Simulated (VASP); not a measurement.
Wanted: the native input for a VASP 6.6.1 run.

* Task: single point
* Functional: LDA
* Potentials or basis: VASP PAW LDA potentials, release 64 (Ru_pv, Si)
* Cutoff: 500 eV
* k mesh: 9 × 9 × 9
* Occupations: fermi-dirac, width 0.05 eV
* Spin: no spin polarisation
* Dipole correction: no
* Further INCAR settings: ALGO = Normal; EDIFF = 1e-06; NBANDS = 16

The structure of SiRu lies in POSCAR:

```
SiRu
1.0
    2.8565946303      0.0000000000      0.0000000000
    0.0000000000      2.8565946303      0.0000000000
    0.0000000000      0.0000000000      2.8565946303
Ru Si
1 1
Direct
    0.0000000000      0.0000000000      0.0000000000
    0.5000000000      0.5000000000      0.5000000000
```

The input as run:

INCAR

```
SYSTEM = SiRu
PREC = Accurate
ENCUT = 500
EDIFF = 1E-6
ISMEAR = -1
SIGMA = 0.05
LREAL = .FALSE.
LASPH = .TRUE.
NELM = 120
ALGO = Normal
ISIF = 2
LWAVE = .FALSE.
LCHARG = .FALSE.
NBANDS = 16
GGA_COMPAT = .FALSE.
```

KPOINTS

```
regular mesh
0
G
  9 9 9
  0 0 0
```

Potentials or basis: VASP PAW LDA potentials, release 64 (Ru_pv, Si).

The run is started by

```bash
$ cat potpaw_LDA.64/Ru_pv/POTCAR potpaw_LDA.64/Si/POTCAR > POTCAR
$ mpirun -np 1 vasp_std > vasp.out
```

Results of the run:

```
Pressure               : 13.4 GPa
Band gap on the k mesh : zero (bands 9 and 10 overlap by 0.25 eV)
```

Caveat: the cell stands under pressure.

Run time: 13 s on 1 thread of AMD EPYC 7R43 64-Core Processor (Zen 3), with other jobs on the host, peak memory 0.1 GiB.
